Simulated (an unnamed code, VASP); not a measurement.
# GaSb: VASP beside the unnamed code

```xyz
2
Lattice="4.3492 0.0000 0.0000 -2.1746 3.7665 0.0000 0.0000 0.0000 18.9103" Properties=species:S:1:pos:R:3 pbc="T T T"
Ga    0.0000    2.5110    5.2051
Sb    2.1746    1.2555    4.5000
```

Alike in both runs: task single point; functional PBE; dispersion D3(BJ); k mesh 6 × 6 × 1; occupations gaussian, width 0.05 eV; no spin polarisation.

|  | VASP | unnamed code |
| --- | --- | --- |
| version | VASP 6.6.1 | unnamed code |
| potentials or method | VASP PAW PBE potentials, release 64 (Ga_d, Sb), cutoff 400 eV | scalar-relativistic, plane waves, PAW |
| valence electrons in the cell | 18 | 28 |

|  | VASP | unnamed code | unnamed code less VASP |
| --- | --- | --- | --- |
| gap on the k mesh at the Fermi level (eV) | 0.92 | 0.94 | +0.020 |
| least direct gap on the mesh (eV) | 0.92 | 0.94 | +0.020 |
| rms of the force components (eV/Å) | 0.012 | 0.003 | -0.0086 |

Atom by atom the forces differ by 0.009 eV/Å (rms over components). VASP's potentials hold 18 valence electrons a cell and the unnamed code's 28, so a difference there can come from the potentials and not from the codes.

Spin-orbit coupling is off throughout.

Run times:

- unnamed code: 3.4 s of wall time on 1 thread of an AMD EPYC 7R43 (Zen 3), started by `dft run input.yaml --threads 1 --pin off --max-ram 3072MiB --backend cpu --events-out ev --progress --plain --runs-dir out`.

Each time is that of a single run on a shared host, so it is rough. A run may also have computed things that aren't shown. The unnamed code was a development build. These times show the scale of the cost.
